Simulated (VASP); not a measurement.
# ScAl3 (Pmmm) in VASP: further runs

Runs on ScAl3. Level: PBEsol. Tasks: single point.

Everything below comes from runs of VASP 6.6.1. Logs are shortened: lines on timing, memory, paths and dates and some standing lists are left out, and cuts for length are marked.

### 1 The cell of the first run

Symmetry: Pmmm, No. 47, orthorhombic system. Conventional cell: a = 3.908 Å, b = 4.071 Å, c = 4.234 Å, α = 90.00°, β = 90.00°, γ = 90.00°. Within 3.7 Å of Sc (site symmetry mmm) lie 12 Al at 2.82 to 2.94 Å. Al (site symmetry mmm) has 4 Sc at 2.82 Å and 8 Al at 2.88 to 2.94 Å within 3.7 Å. Within 3.7 Å of Al (site symmetry mmm) lie 8 Al at 2.82 to 2.88 Å and 4 Sc at 2.94 Å. Within 3.7 Å of Al (site symmetry mmm) lie 8 Al at 2.82 to 2.94 Å and 4 Sc at 2.88 Å.

### 2 Single point, PBEsol (strain -0.0400 x Voigt [1, -1, 0, 0, 0, 0])

INCAR

```
PREC = Accurate ; ENCUT = 520
EDIFF = 1E-7 ; ISMEAR = 0
SIGMA = 0.15 ; LREAL = False
LASPH = True ; NELM = 60
ALGO = Fast ; ISIF = 2
LWAVE = False ; LCHARG = False
GGA = PS ; NBANDS = 18
```

KPOINTS

```
Automatic mesh
0
Gamma
  12 12 12
```

POSCAR

```
ScAl3
1.0
    3.9084466716      0.0000000000      0.0000000000
    0.0000000000      4.2341505610      0.0000000000
    0.0000000000      0.0000000000      4.0712986163
Sc Al
1 3
Direct
    0.0000000000      0.0000000000      0.0000000000
    0.5000000000      0.0000000000      0.5000000000
    0.0000000000      0.5000000000      0.5000000000
    0.5000000000      0.5000000000      0.0000000000
```

Potentials or basis: VASP PAW PBE potentials, release 64 (Sc_sv, Al).

Launch:

```sh
cat potpaw_PBE.64/Sc_sv/POTCAR potpaw_PBE.64/Al/POTCAR > POTCAR
mpirun -np 1 vasp_std > vasp.out
```

OUTCAR:

```text
PREC = Accurate
   ENCUT = 520
   EDIFF = 1E-7
   ISMEAR = 0
   LREAL = False
   LASPH = True
   NELM = 60
   ISIF = 2
   GGA = PS

 ion  position               nearest neighbor table
   1  0.000  0.000  0.000-   2 2.82   2 2.82   2 2.82   2 2.82   4 2.88   4 2.88   4 2.88   4 2.88
                             3 2.94   3 2.94   3 2.94   3 2.94
   2  0.500  0.000  0.500-   1 2.82   1 2.82   1 2.82   1 2.82   3 2.88   3 2.88   3 2.88   3 2.88
                             4 2.94   4 2.94   4 2.94   4 2.94
   3  0.000  0.500  0.500-   4 2.82   4 2.82   4 2.82   4 2.82   2 2.88   2 2.88   2 2.88   2 2.88
                             1 2.94   1 2.94   1 2.94   1 2.94
   4  0.500  0.500  0.000-   3 2.82   3 2.82   3 2.82   3 2.82   1 2.88   1 2.88   1 2.88   1 2.88
                             2 2.94   2 2.94   2 2.94   2 2.94

  LATTYP: Found a simple orthorhombic cell.
 ALAT       =     3.9084466716
 B/A-ratio  =     1.0416666667
 C/A-ratio  =     1.0833333334

  Lattice vectors:

 A1 = (  -3.9084466716,   0.0000000000,   0.0000000000)
 A2 = (   0.0000000000,   0.0000000000,   4.0712986163)
 A3 = (   0.0000000000,   4.2341505610,   0.0000000000)

Analysis of symmetry for initial positions (statically):
=====================================================================
 Subroutine PRICEL returns:
 Original cell was already a primitive cell.

 Routine SETGRP: Setting up the symmetry group for a
 simple orthorhombic supercell.

 Subroutine GETGRP returns: Found  8 space group operations
 (whereof  8 operations were pure point group operations)
 out of a pool of  8 trial point group operations.

The static configuration has the point symmetry D_2h.

Analysis of symmetry for dynamics (positions and initial velocities):
=====================================================================
 Subroutine PRICEL returns:
 Original cell was already a primitive cell.

 Routine SETGRP: Setting up the symmetry group for a
 simple orthorhombic supercell.

 Subroutine GETGRP returns: Found  8 space group operations
 (whereof  8 operations were pure point group operations)
 out of a pool of  8 trial point group operations.

The dynamic configuration has the point symmetry D_2h.

 Subroutine INISYM returns: Found  8 space group operations
 (whereof  8 operations are pure point group operations),
 and found     1 'primitive' translations

----------------------------------------------------------------------------------------

[... 99 lines left out ...]
   NSW    =      0    number of steps for IOM
   IBRION =     -1    ionic relax: 0-MD 1-quasi-New 2-CG
   NFREE  =      0    steps in history (QN), initial steepest desc. (CG)
   ISIF   =      2    stress and relaxation
   ISYM   =      2    0-nonsym 1-usesym 2-fastsym
   POTIM  = 0.5000    time-step for ionic-motion
   TEBEG  =    0.0;   TEEND  =   0.0 temperature during run
   PSTRESS=    0.0 pullay stress
   NELECT =      20.0000    total number of electrons
   NUPDOWN=      -1.0000    fix difference up-down
   EMIN   =  10.00;   EMAX   =-10.00  energy-range for DOS
   EFERMI =   0.00;   METHOD = LEGACY
   ISMEAR =     0;   SIGMA  =   0.15  broadening in eV -4-tet -1-fermi 0-gaus
   EFERMI_NEDOS =   21; number of points for ismear=-14 and -15
   IALGO  =     68    algorithm
   IMIX   =      4    mixing-type and parameters
     AMIX     =   0.40;   BMIX     =  1.00
     AMIX_MAG =   1.60;   BMIX_MAG =  1.00
  volume/ion in A,a.u.               =      16.84       113.67
  Fermi-wavevector in a.u.,A,eV,Ry     =   1.092070  2.063712 16.226528  1.192616
  Thomas-Fermi vector in A             =   2.228328
   LORBIT       =      0    0 simple, 1 ext, 2 COOP (PROOUT), +10 PAW based schemes
   GGA     = PS    functional components
   LHFCALC =     F    Hartree Fock is set to
   AEXX    =    0.0000 exact exchange contribution
   IVDW    =     0    specifies the selected vdW correction
   LEPSILON=     F    determine dielectric tensor
   LRPA    =     F    only Hartree local field effects (RPA)
 non-spin polarized calculation
 RMM-DIIS sequential band-by-band and
 Gauss-broadening in eV      SIGMA  =   0.15
  energy-cutoff  :      520.00
  volume of cell :       67.38
 maximum number of plane-waves:      1844
 NGX is ok and might be reduce to    30

 number of electron      20.0000001 magnetization

 Free energy of the ion-electron system (eV)
  ---------------------------------------------------
  ext. energy  EPLUGINS =         0.00000000
  ---------------------------------------------------
  free energy    TOTEN  =       -20.67266468 eV

  energy without entropy =      -20.65602300  energy(sigma->0) =      -20.66434384

 E-fermi :   7.3153     XC(G=0): -10.5528

 val. band max:        7.3098793770   @ k =   0.4167   0.1667   0.3333
 cond. band min:       7.3154858568   @ k =   0.2500   0.0833   0.0000
 fundamental gap:      0.0056064799
 Fermi energy:         7.3153339319

 k-point     1 :       0.0000    0.0000    0.0000
  band No.  band energies     occupation
      1     -41.3792      2.00000
      2     -20.2094      2.00000
      3     -20.1845      2.00000
      4     -20.1536      2.00000
      5      -2.7689      2.00000
      6       4.3052      2.00000
[... 481 lines left out ...]
      5      -1.9705      2.00000
      6       2.0854      2.00000
[... 10 lines left out ...]
     17      12.0220      0.00000
     18      12.6027      0.00000

 [... further k-points ...]

------------------------ aborting loop because EDIFF is reached ----------------------------------------

  FORCE on cell =-STRESS in cart. coord.  units (eV):
  Direction    XX          YY          ZZ          XY          YZ          ZX
  --------------------------------------------------------------------------------------
  -------------------------------------------------------------------------------------
  Total        2.6336723     -2.2428648      0.4122305      0.0000000      0.0000000     -0.0000000
  in kB       62.6280484    -53.3347456      9.8027346      0.0000000      0.0000000     -0.0000000
  external PRESSURE =       6.3653458 kB  Pullay stress =       0.0000000 kB

 VOLUME and BASIS-vectors are now :
 -----------------------------------------------------------------------------
  energy-cutoff  :      520.00
  volume of cell :       67.38
      direct lattice vectors                 reciprocal lattice vectors
     3.908446672  0.000000000  0.000000000     0.255856120  0.000000000  0.000000000
     0.000000000  4.234150561  0.000000000     0.000000000  0.236174880  0.000000000
     0.000000000  0.000000000  4.071298616     0.000000000  0.000000000  0.245621875

 POSITION                                       TOTAL-FORCE (eV/Angst)
 -----------------------------------------------------------------------------------
      0.00000      0.00000      0.00000         0.000000      0.000000      0.000000
      1.95422      0.00000      2.03565         0.000000      0.000000      0.000000
      0.00000      2.11708      2.03565         0.000000      0.000000      0.000000
      1.95422      2.11708      0.00000         0.000000      0.000000      0.000000
 -----------------------------------------------------------------------------------
    total drift:                               -0.000000     -0.000000      0.000000

  FREE ENERGIE OF THE ION-ELECTRON SYSTEM (eV)
  ---------------------------------------------------
  free  energy   TOTEN  =       -20.6726646841 eV

  energy  without entropy=      -20.6560230016  energy(sigma->0) =      -20.66434384
```

stdout:

```text
POSCAR found type information on POSCAR ScAl
 POSCAR found :  2 types and       4 ions
 scaLAPACK will be used
 -----------------------------------------------------------------------------
|                                                                             |
|                                                                             |
|     You enforced a specific xc type in the INCAR file but a different       |
|     I HOPE YOU KNOW WHAT YOU ARE DOING!                                     |
|                                                                             |
 -----------------------------------------------------------------------------

 LDA part: xc-table for (Slater+PW92), standard interpolation
 POSCAR, INCAR and KPOINTS ok, starting setup
 FFT: planning ... GRIDC
 FFT: planning ... GRID_SOFT
 FFT: planning ... GRID
 WAVECAR not read
 entering main loop
```

Wall time 5.5 min (1 thread of AMD EPYC 9R45 (Zen 5), shared host); peak memory 0.44 GiB.

Results:

* Free energy: -20.6727 eV
* Pressure: 0.6 GPa
* Band gap on the k mesh: zero (bands 10 and 11 overlap by 3.70 eV)

Stress tensor (GPa, compression positive):
```
 6.26  0.00  0.00
 0.00 -5.33  0.00
 0.00  0.00  0.98
```

Caveat: the cell differs from its parent crystal (strain -0.0400 x Voigt [1, -1, 0, 0, 0, 0]); the stress differs along the axes, from -5 to 6 GPa; the PAW data sets were made with another functional, which shifts forces and pressure a little.

### 3 Single point, PBEsol (strain +0.0350 x Voigt [1, -1, 0, 0, 0, 0])

INCAR

```
PREC = Accurate ; ENCUT = 520
EDIFF = 1E-6 ; ISMEAR = 0
SIGMA = 0.15 ; LREAL = False
LASPH = True ; NELM = 100
ALGO = Fast ; ISIF = 2
LWAVE = False ; LCHARG = True
GGA = PS ; LELF = True
LVHAR = True ; NBANDS = 18
```

KPOINTS

```
regular mesh
0
Gamma
  12 12 12
```

Changes to POSCAR since step 2:

```diff
@@ -2,4 +2,4 @@
 1.0
-    3.9084466716      0.0000000000      0.0000000000
-    0.0000000000      4.2341505610      0.0000000000
+    4.2137940679      0.0000000000      0.0000000000
+    0.0000000000      3.9288031647      0.0000000000
     0.0000000000      0.0000000000      4.0712986163
```

Potentials or basis: VASP PAW PBE potentials, release 64 (Sc_sv, Al).

Launch:

```sh
cat potpaw_PBE.64/Sc_sv/POTCAR potpaw_PBE.64/Al/POTCAR > POTCAR
mpirun -np 1 vasp_std > vasp.out
```

Run time: 3.5 min. Hardware: 1 thread of AMD EPYC 9R45 (Zen 5), shared host; peak memory 0.44 GiB.

The run converged. Its results:

- Free energy: -20.6957 eV
- Pressure: 0.5 GPa
- Band gap on the k mesh: zero (bands 10 and 11 overlap by 3.73 eV)

Stress tensor (GPa, compression positive):
```
-4.71  0.00  0.00
 0.00  5.51  0.00
 0.00  0.00  0.79
```

Levels at points of the mesh, in eV from the Fermi level:
| k point | band 8 | band 9 | band 10 | band 11 | band 12 | band 13 |
| --- | --- | --- | --- | --- | --- | --- |
| (0.00, 0.00, 0.00) | -2.26 | -1.81 | -1.28 | 1.19 | 1.23 | 1.34 |
| (0.50, 0.00, 0.00) | -1.41 | -1.37 | 0.94 | 0.99 | 1.47 | 1.66 |
| (0.00, 0.50, 0.00) | -1.67 | -1.62 | 0.63 | 0.67 | 1.07 | 1.46 |
| (0.50, 0.50, 0.00) | -4.39 | -0.65 | -0.44 | 1.22 | 1.38 | 1.92 |
| (0.00, 0.00, 0.50) | -1.53 | -1.33 | 0.48 | 0.62 | 1.50 | 1.68 |
| (0.50, 0.00, 0.50) | -4.39 | -0.34 | -0.23 | 1.58 | 1.79 | 1.88 |
| (0.00, 0.50, 0.50) | -4.39 | -0.80 | -0.71 | 0.93 | 0.95 | 2.19 |
| (0.50, 0.50, 0.50) | -4.51 | -3.10 | -2.94 | -2.79 | 0.91 | 2.49 |

Caveat: the cell differs from its parent crystal (strain +0.0350 x Voigt [1, -1, 0, 0, 0, 0]); the stress differs along the axes, from -5 to 6 GPa; the PAW data sets were made with another functional, which shifts forces and pressure a little.
